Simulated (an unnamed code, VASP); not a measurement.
**One calculation of ScGaN, two programs**

```
Sc Ga N
1.0
     3.53366    0.00000    0.00000
    -1.76683    3.06024    0.00000
     0.00000    0.00000    4.92599
Sc Ga N
1 1 1
Direct
  0.66667 0.33333 0.50000
  0.00000 0.00000 0.00000
  0.33333 0.66667 0.50000
```

Change from the starting cell: species swapped into the HoZnSi type (P-6m2, No. 187).

Alike in both runs: functional PBE; k mesh 18 × 18 × 10; occupations gaussian, width 0.1 eV; no spin polarisation.

The unnamed code relaxed the structure, and its values are those at the end. VASP's run is a single point on that final structure, the one shown.

```csv
,VASP,unnamed code
version,VASP 6.6.1,unnamed code
potentials or method,"VASP PAW PBE potentials, release 64 (Sc_sv, Ga_d, N)","scalar-relativistic, plane waves, PAW"
plane-wave cutoff (eV),520,420
valence electrons in the cell,29,29
```

```tsv
	VASP	unnamed code	unnamed code less VASP
gap on the k mesh at the Fermi level (eV)	none	none	-
pressure (GPa)	0.4	0.0	-0.38
```

A gap of «none» marks a metal or a gap that the smearing closes.

How long it took:

|  | unnamed code | VASP |
| --- | --- | --- |
| wall time | 5.4 min | not given |
| run on | 1 thread | 1 core |
| processor | AMD EPYC (Zen 3) | Intel Xeon Platinum 8375C (Ice Lake) |
| launch command | `dft run input.yaml --threads 1 --pin off --max-ram 2560MiB --backend cpu --events-out ev --progress --plain --runs-dir out` | `mpirun -np 1 vasp_std > vasp.out` |

Each time is that of a single run on a shared host, so it is rough. The unnamed code's time covers its whole relaxation, of 8 steps. The unnamed code was a development build. These times show the scale of the cost.
